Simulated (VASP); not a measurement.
# Tc (Fm-3m) in VASP: a series of runs

The runs below take Tc through relaxation of cell and atoms, single point, with PBEsol.

Everything below comes from runs of VASP 6.6.1. Logs are shortened: lines on timing, memory, paths and dates and some standing lists are left out, and cuts for length are marked.

## (1) The cell of the first run

It takes space group Fm-3m (No. 225, cubic). Conventional cell: a = 3.850 Å, b = 3.850 Å, c = 3.850 Å, α = 90.00°, β = 90.00°, γ = 90.00°. Tc (site symmetry m-3m) has 12 Tc at 2.72 Å within 3.6 Å.

This isn't the form of Tc at room conditions, which is hcp.

## (2) Relaxation of cell and atoms, PBEsol

INCAR reads:

```
PREC = Accurate
ENCUT = 500
EDIFF = 1E-7
ISMEAR = 0
SIGMA = 0.05
LREAL = False
LASPH = True
NELM = 120
ALGO = Normal
ISIF = 3
LWAVE = False
LCHARG = False
GGA = PS
IBRION = 2
NSW = 80
EDIFFG = -0.02
GGA_COMPAT = False
NELMIN = 4
```

KPOINTS reads:

```
regular mesh
0
Gamma
  5 5 5
```

POSCAR reads:

```
Tc
1.0
    3.8500000000      0.0000000000      0.0000000000
    0.0000000000      3.8500000000      0.0000000000
    0.0000000000      0.0000000000      3.8500000000
Tc
4
Direct
    0.0000000000      0.0000000000      0.0000000000
    0.0000000000      0.5000000000      0.5000000000
    0.5000000000      0.0000000000      0.5000000000
    0.5000000000      0.5000000000      0.0000000000
```

Potentials or basis: VASP PAW PBE potentials, release 64 (Tc_pv).

Run with:

```sh
$ cat potpaw_PBE.64/Tc_pv/POTCAR > POTCAR
$ mpirun -np 1 vasp_std > vasp.out
```

OUTCAR:

```text
PREC = Accurate
   ENCUT = 500
   EDIFF = 1E-7
   ISMEAR = 0
   LREAL = False
   LASPH = True
   NELM = 120
   ISIF = 3
   GGA = PS
   IBRION = 2
   NSW = 80
   EDIFFG = -0.02
   NELMIN = 4

 ion  position               nearest neighbor table
   1  0.000  0.000  0.000-   2 2.72   3 2.72   4 2.72   2 2.72   3 2.72   2 2.72   4 2.72   2 2.72
                             3 2.72   4 2.72   3 2.72   4 2.72
   2  0.000  0.500  0.500-   1 2.72   3 2.72   4 2.72   1 2.72   4 2.72   1 2.72   3 2.72   1 2.72
                             3 2.72   4 2.72   4 2.72   3 2.72
   3  0.500  0.000  0.500-   1 2.72   2 2.72   4 2.72   1 2.72   4 2.72   2 2.72   4 2.72   4 2.72
                             1 2.72   2 2.72   1 2.72   2 2.72
   4  0.500  0.500  0.000-   1 2.72   2 2.72   3 2.72   2 2.72   3 2.72   1 2.72   3 2.72   3 2.72
                             1 2.72   2 2.72   2 2.72   1 2.72

  LATTYP: Found a simple cubic cell.
 ALAT       =     3.8500000000

  Lattice vectors:

 A1 = (   3.8500000000,   0.0000000000,   0.0000000000)
 A2 = (   0.0000000000,   3.8500000000,   0.0000000000)
 A3 = (   0.0000000000,   0.0000000000,   3.8500000000)

Analysis of symmetry for initial positions (statically):
=====================================================================
 Subroutine PRICEL returns following result:

  LATTYP: Found a face centered cubic cell.
 ALAT       =     3.8500000000

  Lattice vectors:

 A1 = (   1.9250000000,  -1.9250000000,   0.0000000000)
 A2 = (   1.9250000000,   0.0000000000,   1.9250000000)
 A3 = (   0.0000000000,  -1.9250000000,   1.9250000000)

   4 primitive cells build up your supercell.

 Routine SETGRP: Setting up the symmetry group for a
 simple cubic supercell.

 Subroutine GETGRP returns: Found 48 space group operations
 (whereof 48 operations were pure point group operations)
 out of a pool of 48 trial point group operations.

The static configuration has the point symmetry O_h .

Analysis of symmetry for dynamics (positions and initial velocities):
=====================================================================
 Subroutine PRICEL returns following result:

  LATTYP: Found a face centered cubic cell.
 ALAT       =     3.8500000000

  Lattice vectors:

 A1 = (   1.9250000000,  -1.9250000000,   0.0000000000)
 A2 = (   1.9250000000,   0.0000000000,   1.9250000000)
 A3 = (   0.0000000000,  -1.9250000000,   1.9250000000)

   4 primitive cells build up your supercell.

 Routine SETGRP: Setting up the symmetry group for a
 simple cubic supercell.

 Subroutine GETGRP returns: Found 48 space group operations
 (whereof 48 operations were pure point group operations)
 out of a pool of 48 trial point group operations.
[... 76 lines left out ...]
   ISTART =      0    job   : 0-new  1-cont  2-samecut
   ICHARG =      2    charge: 1-file 2-atom 10-const
   ISPIN  =      1    spin polarized calculation?
   LNONCOLLINEAR =      F non collinear calculations
   LSORBIT =      F    spin-orbit coupling
   LASPH  =      T    aspherical Exc in radial PAW
   ENCUT  =  500.0 eV  36.75 Ry    6.06 a.u.   7.02  7.02  7.02*2*pi/ulx,y,z
   NELM   =    120;   NELMIN=  4; NELMDL= -5     # of ELM steps
   EDIFF  = 0.1E-06   stopping-criterion for ELM
   LREAL  =      F    real-space projection
   EDIFFG = -.2E-01   stopping-criterion for IOM
   NSW    =     80    number of steps for IOM
   IBRION =      2    ionic relax: 0-MD 1-quasi-New 2-CG
   NFREE  =      1    steps in history (QN), initial steepest desc. (CG)
   ISIF   =      3    stress and relaxation
   ISYM   =      2    0-nonsym 1-usesym 2-fastsym
   POTIM  = 0.5000    time-step for ionic-motion
   TEBEG  =    0.0;   TEEND  =   0.0 temperature during run
   PSTRESS=    0.0 pullay stress
   NELECT =      52.0000    total number of electrons
   NUPDOWN=      -1.0000    fix difference up-down
   EMIN   =  10.00;   EMAX   =-10.00  energy-range for DOS
   EFERMI =   0.00;   METHOD = LEGACY
   ISMEAR =     0;   SIGMA  =   0.05  broadening in eV -4-tet -1-fermi 0-gaus
   EFERMI_NEDOS =   21; number of points for ismear=-14 and -15
   IALGO  =     38    algorithm
   IMIX   =      4    mixing-type and parameters
     AMIX     =   0.40;   BMIX     =  1.00
     AMIX_MAG =   1.60;   BMIX_MAG =  1.00
  volume/ion in A,a.u.               =      14.27        96.28
  Fermi-wavevector in a.u.,A,eV,Ry     =   1.587140  2.999260 34.273254  2.519013
  Thomas-Fermi vector in A             =   2.686343
   LORBIT       =      0    0 simple, 1 ext, 2 COOP (PROOUT), +10 PAW based schemes
   GGA     = PS    functional components
   LHFCALC =     F    Hartree Fock is set to
   AEXX    =    0.0000 exact exchange contribution
   IVDW    =     0    specifies the selected vdW correction
   LEPSILON=     F    determine dielectric tensor
   LRPA    =     F    only Hartree local field effects (RPA)
 conjugate gradient relaxation of ions
 non-spin polarized calculation
 Gauss-broadening in eV      SIGMA  =   0.05
  energy-cutoff  :      500.00
  volume of cell :       57.07
 maximum number of plane-waves:      1462
   NGX = 15   NGY = 15   NGZ = 15

--------------------------------------- Ionic step        1  -------------------------------------------

 number of electron      51.9999984 magnetization

 Free energy of the ion-electron system (eV)
  ---------------------------------------------------
  ext. energy  EPLUGINS =         0.00000000
  ---------------------------------------------------
  free energy    TOTEN  =       -44.61095376 eV

  energy without entropy =      -44.59858781  energy(sigma->0) =      -44.60477078

------------------------ aborting loop because EDIFF is reached ----------------------------------------

  FORCE on cell =-STRESS in cart. coord.  units (eV):
  Direction    XX          YY          ZZ          XY          YZ          ZX
  --------------------------------------------------------------------------------------
  -------------------------------------------------------------------------------------
  Total       -1.5075938     -1.5075938     -1.5075938      0.0000000     -0.0000000      0.0000000
  in kB      -42.3265380    -42.3265380    -42.3265380      0.0000000     -0.0000000      0.0000000
  external PRESSURE =     -42.3265380 kB  Pullay stress =       0.0000000 kB
[... 63 lines left out ...]
--------------------------------------- Ionic step        3  -------------------------------------------

 number of electron      51.9999986 magnetization

 Free energy of the ion-electron system (eV)
  ---------------------------------------------------
  ext. energy  EPLUGINS =         0.00000000
  ---------------------------------------------------
  free energy    TOTEN  =       -44.62114419 eV

  energy without entropy =      -44.60766966  energy(sigma->0) =      -44.61440692

 E-fermi :  12.9560     XC(G=0): -14.0413

 val. band max:       12.9112394287   @ k =   0.4000   0.4000   0.4000
 cond. band min:      12.9594041683   @ k =   0.4000   0.2000   0.0000
 fundamental gap:      0.0481647396
 Fermi energy:        12.9560113037

 k-point     1 :       0.0000    0.0000    0.0000
  band No.  band energies     occupation
      1     -26.5502      2.00000
      2     -26.5502      2.00000
      3     -26.5502      2.00000
      4     -25.7687      2.00000
      5     -25.7687      2.00000
      6     -25.7687      2.00000
[... 360 lines left out ...]
  FREE ENERGIE OF THE ION-ELECTRON SYSTEM (eV)
  ---------------------------------------------------
  free  energy   TOTEN  =       -44.6211441871 eV

  energy  without entropy=      -44.6076696608  energy(sigma->0) =      -44.61440692

 reached required accuracy - stopping structural energy minimisation
```

Run time: 76 s. Hardware: 1 thread of Intel Xeon 8481C, shared host; peak memory 0.16 GiB.

Results:

```yaml
Free_energy: -44.6211 eV
Relaxed_volume: 14.08 Å³/atom
Relaxed_cell: a = 3.833 Å, b = 3.833 Å, c = 3.833 Å, α = 90.00°, β = 90.00°, γ = 90.00°
Space_group_after_relaxing_to_0.1_Å: Fm-3m (No. 225)
Energy_gained_by_relaxing: 2.5 meV/atom
Ionic_steps: 3
Pressure_after_relaxing: -0.1 GPa
Band_gap_on_the_k_mesh: zero (bands 26 and 27 overlap by 3.77 eV)
```

Step by step:
```csv
step,energy change (eV),largest force (eV/Å),pressure (GPa),volume (Å³)
1,0.0000,0.0000,-4.23,57.07
2,0.0914,0.0000,14.65,54.01
3,-0.0102,0.0000,-0.08,56.32
```

Final structure:
```
CELL_PARAMETERS angstrom
3.83314 0.00000 0.00000
0.00000 3.83314 0.00000
0.00000 0.00000 3.83314
ATOMIC_POSITIONS crystal
Tc 0.00000 0.00000 0.00000
Tc 0.00000 0.50000 0.50000
Tc 0.50000 0.00000 0.50000
Tc 0.50000 0.50000 0.00000
```

Caveat: the PAW data sets were made with another functional, which shifts forces and pressure a little.

## (3) Single point, PBEsol

This run uses another cell than the first one, of 14.11 Å³/atom.

INCAR reads:

```
  ALGO = Normal
  EDIFF = 1E-6
  ENCUT = 500
  GGA = PS
  GGA_COMPAT = False
  ISIF = 2
  ISMEAR = 0
  LASPH = True
  LCHARG = False
  LREAL = False
  LWAVE = False
  NBANDS = 34
  NELM = 120
  PREC = Accurate
  SIGMA = 0.05
```

KPOINTS reads:

```
k-points
0
Gamma
  5 5 5
```

POSCAR reads:

```
Tc
1.0
    3.8359875564      0.0000000000      0.0000000000
    0.0000000000      3.8359875564      0.0000000000
    0.0000000000      0.0000000000      3.8359875564
Tc
4
Direct
    0.0000000000      0.0000000000      0.0000000000
    0.0000000000      0.5000000000      0.5000000000
    0.5000000000      0.0000000000      0.5000000000
    0.5000000000      0.5000000000      0.0000000000
```

Potentials or basis: VASP PAW PBE potentials, release 64 (Tc_pv).

Run with:

```sh
$ cat potpaw_PBE.64/Tc_pv/POTCAR > POTCAR
$ mpirun -np 1 vasp_std > vasp.out
```

Wall time 22 s (1 thread of Intel Xeon 8481C, shared host); peak memory 0.15 GiB.

It converged, with:

- Free energy: -44.6196 eV
- Pressure: -0.8 GPa
- Band gap on the k mesh: zero (bands 26 and 27 overlap by 3.76 eV)

Levels at points of the mesh, in eV from the Fermi level:
```csv
k point,band 21,band 22,band 23,band 24,band 25,band 26,band 27,band 28,band 29,band 30
"(0.00, 0.00, 0.00)",-1.82,-1.82,0.87,0.87,2.92,2.92,2.92,3.59,3.59,3.59
```

Caveat: the PAW data sets were made with another functional, which shifts forces and pressure a little.

The gap in the log of VASP goes by the Fermi energy; the results here count the filled bands.